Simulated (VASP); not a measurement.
# Ti (P6_3/mmc) in VASP: a series of runs, part 2 of 2

VASP 6.6.1. Earlier steps stand in the parts before.

## Step 3: Vibrations by perturbation theory, PBEsol (16.45 Å³/atom)

This run uses another cell than the first one, of 16.45 Å³/atom.

The input, INCAR:

```
SYSTEM = Ti
PREC = Accurate ; ENCUT = 520
EDIFF = 1E-8 ; ISMEAR = -1
SIGMA = 0.15 ; LREAL = .FALSE.
LASPH = .TRUE. ; NELM = 60
ALGO = Normal ; ISIF = 2
LWAVE = .FALSE. ; LCHARG = .TRUE.
GGA = PS ; IBRION = 8
NSW = 1
```

The input, KPOINTS:

```
regular mesh
0
G
  18 18 10
  0 0 0
```

The input, POSCAR:

```
Ti
1.0
    2.8822825409      0.0000000000      0.0000000000
   -1.4411412705      2.4961299013      0.0000000000
    0.0000000000      0.0000000000      4.5725388036
Ti
2
Direct
    0.3333333333      0.6666666667      0.2500000000
    0.6666666667      0.3333333333      0.7500000000
```

Potentials or basis: VASP PAW PBE potentials, release 64 (Ti_sv).

Started as:

```
> cat potpaw_PBE.64/Ti_sv/POTCAR > POTCAR
> mpirun -np 1 vasp_std > vasp.out
```

OUTCAR:

```text
SYSTEM = Ti
   PREC = Accurate
   ENCUT = 520
   EDIFF = 1E-8
   ISMEAR = -1
   LREAL = .FALSE.
   LASPH = .TRUE.
   NELM = 60
   ISIF = 2
   GGA = PS
   IBRION = 8
   NSW = 1

 ion  position               nearest neighbor table
   1  0.333  0.667  0.250-   2 2.83   2 2.83   2 2.83   2 2.83   2 2.83   2 2.83
   2  0.667  0.333  0.750-   1 2.83   1 2.83   1 2.83   1 2.83   1 2.83   1 2.83

  LATTYP: Found a hexagonal cell.
 ALAT       =     2.8822825409
 C/A-ratio  =     1.5864297614

  Lattice vectors:

 A1 = (   2.8822825409,   0.0000000000,   0.0000000000)
 A2 = (  -1.4411412705,   2.4961299013,   0.0000000000)
 A3 = (   0.0000000000,   0.0000000000,   4.5725388036)

Analysis of symmetry for initial positions (statically):
=====================================================================
 Subroutine PRICEL returns:
 Original cell was already a primitive cell.

 Routine SETGRP: Setting up the symmetry group for a
 hexagonal supercell.

 Subroutine GETGRP returns: Found 24 space group operations
 (whereof 12 operations were pure point group operations)
 out of a pool of 24 trial point group operations.

The static configuration has the point symmetry D_3d.
 The point group associated with its full space group is D_6h.

Analysis of symmetry for dynamics (positions and initial velocities):
=====================================================================
 Subroutine PRICEL returns:
 Original cell was already a primitive cell.

 Routine SETGRP: Setting up the symmetry group for a
 hexagonal supercell.

 Subroutine GETGRP returns: Found 24 space group operations
 (whereof 12 operations were pure point group operations)
 out of a pool of 24 trial point group operations.

The dynamic configuration has the point symmetry D_3d.
 The point group associated with its full space group is D_6h.

 Subroutine INISYM returns: Found 24 space group operations
 (whereof 12 operations are pure point group operations),
 and found     1 'primitive' translations

----------------------------------------------------------------------------------------

                                     Primitive cell

  volume of cell :      32.8974

  direct lattice vectors                    reciprocal lattice vectors
     2.882282541  0.000000000  0.000000000     0.346947250  0.200310088  0.000000000
    -1.441141270  2.496129901  0.000000000     0.000000000  0.400620176  0.000000000
     0.000000000  0.000000000  4.572538804     0.000000000  0.000000000  0.218696887

  length of vectors
     2.882282541  2.882282541  4.572538804     0.400620176  0.400620176  0.218696887

  position of ions in fractional coordinates (direct lattice)
[... 132 lines left out ...]
 cond. band min:       8.7519789351   @ k =   0.2778   0.2778   0.3000
 fundamental gap:      0.0030462331
 Fermi energy:         8.7501174268

 k-point     1 :       0.0000    0.0000    0.0000
  band No.  band energies     occupation
      1     -47.7271      2.00000
      2     -47.5542      2.00000
      3     -24.4738      2.00000
      4     -23.7228      2.00000
      5     -23.7228      2.00000
      6     -23.6192      2.00000
[... 433 lines left out ...]
      3     -24.2649      2.00000
      4     -24.1221      2.00000
      5     -24.1038      2.00000
      6     -23.9245      2.00000
[... 8 lines left out ...]
     15      10.0423      0.00036
     16      12.1435      0.00000

 [... further k-points ...]

------------------------ aborting loop because EDIFF is reached ----------------------------------------

  FORCE on cell =-STRESS in cart. coord.  units (eV):
  Direction    XX          YY          ZZ          XY          YZ          ZX
  --------------------------------------------------------------------------------------
  -------------------------------------------------------------------------------------
  Total        0.4342152      0.4342152      0.4377750     -0.0000000     -0.0000000      0.0000000
  in kB       21.1472800     21.1472800     21.3206475     -0.0000000     -0.0000000      0.0000000
  external PRESSURE =      21.2050692 kB  Pullay stress =       0.0000000 kB

 VOLUME and BASIS-vectors are now :
 -----------------------------------------------------------------------------
  energy-cutoff  :      520.00
  volume of cell :       32.90
      direct lattice vectors                 reciprocal lattice vectors
     2.882282541  0.000000000  0.000000000     0.346947250  0.200310088  0.000000000
    -1.441141270  2.496129901  0.000000000     0.000000000  0.400620176  0.000000000
     0.000000000  0.000000000  4.572538804     0.000000000  0.000000000  0.218696887

 POSITION                                       TOTAL-FORCE (eV/Angst)
 -----------------------------------------------------------------------------------
     -0.00000      1.66409      1.14313        -0.000000      0.000000      0.000000
      1.44114      0.83204      3.42940         0.000000     -0.000000      0.000000
 -----------------------------------------------------------------------------------
    total drift:                                0.000000     -0.000000      0.000000

  FREE ENERGIE OF THE ION-ELECTRON SYSTEM (eV)
  ---------------------------------------------------
  free  energy   TOTEN  =       -16.7587302708 eV

  energy  without entropy=      -16.5793849728  energy(sigma->0) =      -16.66905762

[... ionic steps 2 to 3 ...]

--------------------------------------- Ionic step        4  -------------------------------------------

------------------------ aborting loop because EDIFF is reached ----------------------------------------

[... ionic steps 5 to 5 ...]

--------------------------------------- Ionic step        6  -------------------------------------------

 Free energy of the ion-electron system (eV)
  ---------------------------------------------------
  ---------------------------------------------------
  free energy    TOTEN  =        -0.63804178 eV

  energy without entropy =       -0.63804178

------------------------ aborting loop because EDIFF is reached ----------------------------------------

 INTERNAL STRAIN TENSOR  FOR ION    1  DIRECTION 3   (eV/Angst):
 -----------------------------------------------------------------------------
    -0.01678  0.00000  0.00000
     0.00000 -0.01678 -0.00000
     0.00000  0.00000  0.03204

 INTERNAL STRAIN TENSOR FOR ION    2 for displacements in x,y,z  (eV/Angst):
          X           Y           Z          XY          YZ          ZX
  --------------------------------------------------------------------------------
  x    -0.00000     0.00000    -0.00000     2.45359     0.00000     0.00000
  y     2.45359    -2.45359     0.00000     0.00000     0.00000     0.00000
  z     0.00000    -0.00000     0.00000     0.00000    -0.00000    -0.00000

 SECOND DERIVATIVES (NOT SYMMETRIZED)
 ------------------------------------
               1X          1Y          1Z          2X          2Y          2Z
  1X    -1.035564    0.000000    0.000000    1.035564   -0.000000    0.000000
  1Y     0.000000   -1.035564    0.000000   -0.000000    1.035564    0.000000
  1Z    -0.000000    0.000000   -4.248001    0.000000    0.000000    4.248001
  2X     1.035564   -0.000000    0.000000   -1.035564    0.000000    0.000000
  2Y    -0.000000    1.035564    0.000000    0.000000   -1.035564    0.000000
  2Z     0.000000    0.000000    4.248001   -0.000000    0.000000   -4.248001

 Eigenvectors and eigenvalues of the dynamical matrix
 ----------------------------------------------------

   1 f  =    6.585382 THz    41.377176 2PiTHz  219.664700 cm-1    27.234939 meV
             X         Y         Z           dx          dy          dz
     -0.000000  1.664087  1.143135    -0.000000    0.000000   -0.707107
      1.441141  0.832043  3.429404     0.000000    0.000000    0.707107
[... 21 lines left out ...]
   6 f/i=    0.000000 THz     0.000001 2PiTHz    0.000003 cm-1     0.000000 meV
             X         Y         Z           dx          dy          dz
     -0.000000  1.664087  1.143135    -0.063884    0.566083    0.418890
      1.441141  0.832043  3.429404    -0.063884    0.566083    0.418890

--------------------------------------------------------------------------------------------------------

 ELASTIC MODULI CONTR FROM IONIC RELAXATION (kBar)
 Direction    XX          YY          ZZ          XY          YZ          ZX
 --------------------------------------------------------------------------------
 XX        -283.1247    283.1247     -0.0000      0.0000      0.0000      0.0000
 YY         283.1247   -283.1247      0.0000      0.0000     -0.0000     -0.0000
 ZZ          -0.0000     -0.0000     -0.0000      0.0000      0.0000      0.0000
 XY           0.0000      0.0000      0.0000   -283.1247     -0.0000     -0.0000
 YZ           0.0000     -0.0000      0.0000     -0.0000     -0.0000     -0.0000
 ZX           0.0000     -0.0000      0.0000     -0.0000     -0.0000     -0.0000
 --------------------------------------------------------------------------------
```

OSZICAR:

```text
N       E                     dE             d eps       ncg     rms          rms(c)
DAV:   1     0.248580597293E+03    0.24858E+03   -0.13667E+04  7104   0.189E+03
DAV:   2     0.971358361518E+01   -0.23887E+03   -0.23739E+03  7288   0.498E+02
DAV:   3    -0.178023221501E+02   -0.27516E+02   -0.27282E+02 14016   0.137E+02
DAV:   4    -0.188547205576E+02   -0.10524E+01   -0.10523E+01  7360   0.286E+01
[... 70 lines left out ...]
RMM:  22    -0.638041743174E+00   -0.88982E-08   -0.24078E-06 24944   0.314E-04    0.217E-05
RMM:  23    -0.638041755209E+00   -0.12035E-07   -0.23063E-06 23837   0.282E-04    0.241E-05
RMM:  24    -0.638041765158E+00   -0.99491E-08   -0.20814E-06 22915   0.256E-04    0.249E-05
RMM:  25    -0.638041774776E+00   -0.96186E-08   -0.19554E-06 22387   0.235E-04    0.268E-05
RMM:  26    -0.638041784220E+00   -0.94442E-08   -0.17716E-06 20605   0.216E-04    0.281E-05
 Linear response finished
```

stdout:

```text
POSCAR found type information on POSCAR Ti
 POSCAR found :  1 types and       2 ions
 scaLAPACK will be used
 -----------------------------------------------------------------------------
|                                                                             |
|                                                                             |
|     You enforced a specific xc type in the INCAR file but a different       |
|     I HOPE YOU KNOW WHAT YOU ARE DOING!                                     |
|                                                                             |
 -----------------------------------------------------------------------------

 LDA part: xc-table for (Slater+PW92), standard interpolation
 POSCAR, INCAR and KPOINTS ok, starting setup
 FFT: planning ... GRIDC
 FFT: planning ... GRID_SOFT
 FFT: planning ... GRID
 WAVECAR not read
 entering main loop
 Linear response reoptimize wavefunctions to high precision
 Linear response DOF=           2
 Linear response progress:
 first order change of Fermi-energy   0.52070E-04
 force on displaced ion       1 direction 1 :  -1.036  -0.001   0.000
 Linear response progress:
 first order change of Fermi-energy  -0.13376E-03
 force on displaced ion       1 direction 3 :   0.000  -0.000  -4.248
 Linear response finished
```

It took 18 min on 1 thread of Intel Xeon Platinum 8559C (Emerald Rapids), shared host; peak memory 0.99 GiB.

What came out:

* Highest phonon frequency at Γ: 220 cm⁻¹

Phonon frequencies in cm⁻¹ (negative: imaginary):
| q point | frequencies |
| --- | --- |
| (0.000, 0.000, 0.000) | 0 0 0 108 108 220 |

Caveat: the cell stands under pressure or tension, which shifts response properties; the PAW data sets were made with another functional, which shifts forces and pressure a little.
